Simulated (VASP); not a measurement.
# BiIr (zincblende type) (F-43m) in VASP: further runs

The runs below take BiIr (zincblende type) through single point, with PBE.

All numbers are computed with VASP 6.6.1; they aren't measurements. Logs are shortened: lines on timing, memory, paths and dates and some standing lists are left out, and cuts for length are marked.

### 1 The cell of the first run

It takes space group F-43m (No. 216, cubic). The conventional cell has a = 6.072 Å, b = 6.072 Å, c = 6.072 Å, α = 90.00°, β = 90.00°, γ = 90.00°. Within 3.5 Å of Ir (site symmetry -43m) lie 4 Bi at 2.63 Å. Within 3.5 Å of Bi (site symmetry -43m) lie 4 Ir at 2.63 Å.

### 2 Single point, PBE (27.99 Å³/atom)

Input file INCAR:

```
SYSTEM = BiIr
PREC = Accurate
ENCUT = 520
EDIFF = 1E-7
ISMEAR = -1
SIGMA = 0.03
LREAL = .FALSE.
LASPH = .TRUE.
NELM = 60
ALGO = Normal
ISIF = 2
LWAVE = .FALSE.
LCHARG = .TRUE.
GGA = PE
LELF = .TRUE.
LVHAR = .TRUE.
NBANDS = 19
```

Input file KPOINTS:

```
Automatic mesh
0
G
  11 11 11
  0 0 0
```

Input file POSCAR:

```
BiIr
1.0
    0.0000000000      3.0361396480      3.0361396480
    3.0361396480      0.0000000000      3.0361396480
    3.0361396480      3.0361396480      0.0000000000
Ir Bi
1 1
Direct
    0.0000000000      0.0000000000      0.0000000000
    0.2500000000      0.2500000000      0.2500000000
```

Potentials or basis: VASP PAW PBE potentials, release 64 (Ir, Bi_d).

On the command line:

```console
> cat potpaw_PBE.64/Ir/POTCAR potpaw_PBE.64/Bi_d/POTCAR > POTCAR
> mpirun -np 1 vasp_std > vasp.out
```

OUTCAR:

```text
SYSTEM = BiIr
   PREC = Accurate
   ENCUT = 520
   EDIFF = 1E-7
   ISMEAR = -1
   LREAL = .FALSE.
   LASPH = .TRUE.
   NELM = 60
   ISIF = 2
   GGA = PE

 ion  position               nearest neighbor table
   1  0.000  0.000  0.000-   2 2.63   2 2.63   2 2.63   2 2.63
   2  0.250  0.250  0.250-   1 2.63   1 2.63   1 2.63   1 2.63

  LATTYP: Found a face centered cubic cell.
 ALAT       =     6.0722792960

  Lattice vectors:

 A1 = (   0.0000000000,   3.0361396480,   3.0361396480)
 A2 = (   3.0361396480,   0.0000000000,   3.0361396480)
 A3 = (   3.0361396480,   3.0361396480,   0.0000000000)

Analysis of symmetry for initial positions (statically):
=====================================================================
 Subroutine PRICEL returns:
 Original cell was already a primitive cell.

 Routine SETGRP: Setting up the symmetry group for a
 face centered cubic supercell.

 Subroutine GETGRP returns: Found 24 space group operations
 (whereof 24 operations were pure point group operations)
 out of a pool of 48 trial point group operations.

The static configuration has the point symmetry T_d .

Analysis of symmetry for dynamics (positions and initial velocities):
=====================================================================
 Subroutine PRICEL returns:
 Original cell was already a primitive cell.

 Routine SETGRP: Setting up the symmetry group for a
 face centered cubic supercell.

 Subroutine GETGRP returns: Found 24 space group operations
 (whereof 24 operations were pure point group operations)
 out of a pool of 48 trial point group operations.

The dynamic configuration has the point symmetry T_d .

 Subroutine INISYM returns: Found 24 space group operations
 (whereof 24 operations are pure point group operations),
 and found     1 'primitive' translations

----------------------------------------------------------------------------------------

                                     Primitive cell

  volume of cell :      55.9751

  direct lattice vectors                    reciprocal lattice vectors
     0.000000000  3.036139648  3.036139648    -0.164682807  0.164682807  0.164682807
     3.036139648  0.000000000  3.036139648     0.164682807 -0.164682807  0.164682807
     3.036139648  3.036139648  0.000000000     0.164682807  0.164682807 -0.164682807

  length of vectors
     4.293749867  4.293749867  4.293749867     0.285238989  0.285238989  0.285238989

[... 65 lines left out ...]
   dimension x,y,z NGX =    32 NGY =   32 NGZ =   32
   dimension x,y,z NGXF=    64 NGYF=   64 NGZF=   64
   ions per type =               1   1
   NGX,Y,Z   is equivalent  to a cutoff of  12.39, 12.39, 12.39 a.u.
   NGXF,Y,Z  is equivalent  to a cutoff of  24.78, 24.78, 24.78 a.u.
 SYSTEM =  BiIr
   PREC   = accura    normal or accurate (medium, high low for compatibility)
   ISTART =      0    job   : 0-new  1-cont  2-samecut
   ICHARG =      2    charge: 1-file 2-atom 10-const
   ISPIN  =      1    spin polarized calculation?
   LNONCOLLINEAR =      F non collinear calculations
   LSORBIT =      F    spin-orbit coupling
   LASPH  =      T    aspherical Exc in radial PAW
   ENCUT  =  520.0 eV  38.22 Ry    6.18 a.u.   7.98  7.98  7.98*2*pi/ulx,y,z
   NELM   =     60;   NELMIN=  2; NELMDL= -5     # of ELM steps
   EDIFF  = 0.1E-06   stopping-criterion for ELM
   LREAL  =      F    real-space projection
   EDIFFG = 0.1E-05   stopping-criterion for IOM
   NSW    =      0    number of steps for IOM
   IBRION =     -1    ionic relax: 0-MD 1-quasi-New 2-CG
   NFREE  =      0    steps in history (QN), initial steepest desc. (CG)
   ISIF   =      2    stress and relaxation
   ISYM   =      2    0-nonsym 1-usesym 2-fastsym
   POTIM  = 0.5000    time-step for ionic-motion
   TEBEG  =    0.0;   TEEND  =   0.0 temperature during run
   PSTRESS=    0.0 pullay stress
   NELECT =      24.0000    total number of electrons
   NUPDOWN=      -1.0000    fix difference up-down
   EMIN   =  10.00;   EMAX   =-10.00  energy-range for DOS
   EFERMI =   0.00;   METHOD = LEGACY
   ISMEAR =    -1;   SIGMA  =   0.03  broadening in eV -4-tet -1-fermi 0-gaus
   EFERMI_NEDOS =   21; number of points for ismear=-14 and -15
   IALGO  =     38    algorithm
   IMIX   =      4    mixing-type and parameters
     AMIX     =   0.40;   BMIX     =  1.00
     AMIX_MAG =   1.60;   BMIX_MAG =  1.00
  volume/ion in A,a.u.               =      27.99       188.87
  Fermi-wavevector in a.u.,A,eV,Ry     =   1.234469  2.332808 20.734103  1.523914
  Thomas-Fermi vector in A             =   2.369158
   LORBIT       =      0    0 simple, 1 ext, 2 COOP (PROOUT), +10 PAW based schemes
   GGA     = PE    functional components
[... 5 lines left out ...]
 non-spin polarized calculation
  energy-cutoff  :      520.00
  volume of cell :       55.98
 maximum number of plane-waves:      1521
   NGX = 15   NGY = 15   NGZ = 15

 number of electron      23.9999994 magnetization

 Free energy of the ion-electron system (eV)
  ---------------------------------------------------
  ext. energy  EPLUGINS =         0.00000000
  ---------------------------------------------------
  free energy    TOTEN  =       -11.42675316 eV

  energy without entropy =      -11.42205825  energy(sigma->0) =      -11.42440570

 E-fermi :   5.5502     XC(G=0): -10.0690

 val. band max:        5.5452350383   @ k =   0.3636   0.2727   0.0000
 cond. band min:       5.5845386848   @ k =  -0.4545   0.3636   0.1818
 fundamental gap:      0.0393036465
 Fermi energy:         5.5501542130

 k-point     1 :       0.0000    0.0000    0.0000
  band No.  band energies     occupation
      1     -17.0684      2.00000
      2     -17.0684      2.00000
      3     -17.0684      2.00000
      4     -17.0205      2.00000
      5     -17.0205      2.00000
      6      -6.5616      2.00000
[... 505 lines left out ...]
      6      -5.9470      2.00000
[... 11 lines left out ...]
     18      13.5973      0.00000
     19      15.8540      0.00000

 [... further k-points ...]
[... 5 lines left out ...]
  --------------------------------------------------------------------------------------
  -------------------------------------------------------------------------------------
  Total        0.9991646      0.9991646      0.9991646      0.0000000      0.0000000      0.0000000
  in kB       28.5991025     28.5991025     28.5991025      0.0000000      0.0000000      0.0000000
  external PRESSURE =      28.5991025 kB  Pullay stress =       0.0000000 kB

 VOLUME and BASIS-vectors are now :
 -----------------------------------------------------------------------------
  energy-cutoff  :      520.00
  volume of cell :       55.98
      direct lattice vectors                 reciprocal lattice vectors
     0.000000000  3.036139648  3.036139648    -0.164682807  0.164682807  0.164682807
     3.036139648  0.000000000  3.036139648     0.164682807 -0.164682807  0.164682807
     3.036139648  3.036139648  0.000000000     0.164682807  0.164682807 -0.164682807

 POSITION                                       TOTAL-FORCE (eV/Angst)
 -----------------------------------------------------------------------------------
      0.00000      0.00000      0.00000        -0.000000      0.000000      0.000000
      1.51807      1.51807      1.51807         0.000000     -0.000000     -0.000000
 -----------------------------------------------------------------------------------
    total drift:                                0.000000      0.000000      0.000000

  FREE ENERGIE OF THE ION-ELECTRON SYSTEM (eV)
  ---------------------------------------------------
  free  energy   TOTEN  =       -11.4267531563 eV

  energy  without entropy=      -11.4220582493  energy(sigma->0) =      -11.42440570
```

stdout:

```text
POSCAR found type information on POSCAR IrBi
 POSCAR found :  2 types and       2 ions
 scaLAPACK will be used
 LDA part: xc-table for (Slater+PW92), standard interpolation
 POSCAR, INCAR and KPOINTS ok, starting setup
 FFT: planning ... GRIDC
 FFT: planning ... GRID_SOFT
 FFT: planning ... GRID
 WAVECAR not read
 entering main loop
```

It took 36 s on 1 thread of Intel Xeon 8481C, shared host; peak memory 0.21 GiB.

What came out:

| Quantity | Value |
| --- | --- |
| Free energy | -11.4268 eV |
| Pressure | 2.9 GPa |
| Band gap on the k mesh | zero (bands 12 and 13 overlap by 3.05 eV) |

Levels at points of the mesh, in eV from the Fermi level:
```tsv
k point	band 9	band 10	band 11	band 12	band 13	band 14	band 15	band 16
(0.00, 0.00, 0.00)	-3.49	-1.59	-1.59	2.42	5.02	5.02	5.02	6.82
```

Caveat: spin-orbit coupling is left out, which moves the levels of the heavy elements.

### 3 Single point, PBE

This run uses another cell than the first one, of 28.85 Å³/atom.

Input file INCAR:

```
SYSTEM = BiIr
  PREC = Accurate
  ENCUT = 520
  EDIFF = 1E-6
  ISMEAR = -1
  SIGMA = 0.03
  LREAL = .False.
  LASPH = .True.
  NELM = 100
  ALGO = Normal
  ISIF = 2
  LWAVE = .False.
  LCHARG = .True.
  GGA = PE
  LELF = .True.
  LVHAR = .True.
  NBANDS = 19
```

Input file KPOINTS:

```
Automatic mesh
0
Gamma
  11 11 11
  0 0 0
```

Input file POSCAR:

```
BiIr
1.0
    0.0000000000      3.0671228048      3.0671228048
    3.0671228048      0.0000000000      3.0671228048
    3.0671228048      3.0671228048      0.0000000000
Ir Bi
1 1
Direct
    0.0000000000      0.0000000000      0.0000000000
    0.2500000000      0.2500000000      0.2500000000
```

Potentials or basis: VASP PAW PBE potentials, release 64 (Ir, Bi_d).

On the command line:

```console
> cat potpaw_PBE.64/Ir/POTCAR potpaw_PBE.64/Bi_d/POTCAR > POTCAR
> mpirun -np 1 vasp_std > vasp.out
```

Run time: 28 s. Hardware: 1 thread of Intel Xeon 8481C, shared host; peak memory 0.22 GiB.

It converged, with:

```
Free energy            : -11.4427 eV
Pressure               : 0.1 GPa
Band gap on the k mesh : zero (bands 12 and 13 overlap by 2.86 eV)
```

Levels at points of the mesh, in eV from the Fermi level:
```tsv
k point	band 10	band 11	band 12	band 13	band 14	band 15
(0.00, 0.00, 0.00)	-1.53	-1.53	2.25	4.82	4.82	4.82
```

Caveat: spin-orbit coupling is left out, which moves the levels of the heavy elements.

The gap in the log of VASP goes by the Fermi energy; the results here count the filled bands.